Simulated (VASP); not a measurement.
Set up this calculation in VASP 6.6.1, as the native input.

* Task: single point
* Functional: PBEsol
* Potentials or basis: VASP PAW PBE potentials, release 64 (Co, O)
* Cutoff: 520 eV
* k mesh: 4 × 4 × 4
* Occupations: gaussian, width 0.1 eV
* Spin: collinear spin
* Starting moments: [0.0, 0.0, 0.0, 2.44, 2.44, 0.15, 0.0, 0.0, 0.0, 0.0, 0.0, 0.0, 0.0, 0.0] μB
* Dipole correction: no
* Further INCAR settings: ALGO = Normal; EDIFF = 1e-06; NBANDS = 68

The structure of Co3O4 lies in POSCAR:

```
Co3O4
1.0
    4.8896005889     -2.8226312848      0.0022606399
    4.8896005889      2.8226312848      0.0022606399
   -3.2607795687      0.0000000000      4.6078992527
Co O
6 8
Direct
    0.0000000000      0.0000000000      0.5000000000
    0.5000000000      0.0000000000      0.5000000000
    0.0000000000      0.5000000000      0.5000000000
    0.3750168638      0.3750168638      0.1250299003
    0.6249831362      0.6249831362      0.8749700997
    0.0000000000      0.0000000000      0.0000000000
    0.2375304781      0.2375304781      0.7127024156
    0.7623642152      0.2127045731      0.7375376128
    0.7872954269      0.2376357848      0.2624623872
    0.2376357848      0.7872954269      0.2624623872
    0.2375376454      0.2375376454      0.2623705905
    0.2127045731      0.7623642152      0.7375376128
    0.7624695219      0.7624695219      0.2872975844
    0.7624623546      0.7624623546      0.7376294095
```

These files were run (other wordings do the same):

INCAR

```
PREC = Accurate
ENCUT = 520
EDIFF = 1E-6
ISMEAR = 0
SIGMA = 0.1
LREAL = False
LASPH = True
NELM = 150
ALGO = Normal
ISIF = 2
LWAVE = False
LCHARG = True
ISPIN = 2
MAGMOM = 0 0 0 2.44 2.44 0.15 0 0 0 0 0 0 0 0
LORBIT = 11
LMAXMIX = 4
GGA = PS
LELF = True
LVHAR = True
NBANDS = 68
```

KPOINTS

```
Automatic mesh
0
Gamma
  4 4 4
```

Potentials or basis: VASP PAW PBE potentials, release 64 (Co, O).

Launch:

```sh
$ cat potpaw_PBE.64/Co/POTCAR potpaw_PBE.64/O/POTCAR > POTCAR
$ mpirun -np 1 vasp_std > vasp.out
```

Results of the run:

| Quantity | Value |
| --- | --- |
| Pressure | -0.2 GPa |
| Largest force | 0.031 eV/Å |
| Band gap on the k mesh | 0.13 eV (least direct gap 0.36 eV) |
| Net moment | 6.00 μB per cell |
| Site moments | Co +0.14, +2.28 (each value once); O +0.08 μB |
| Valence electrons inside the program's atomic spheres | Co 8.46, 8.10 (each value once); O 5.00 |

Caveat: the PAW data sets were made with another functional, which shifts forces and pressure a little.

It took 11 min on 1 thread of Intel(R) Xeon(R) Platinum 8488C (Sapphire Rapids), with other jobs on the host, peak memory 0.48 GiB.
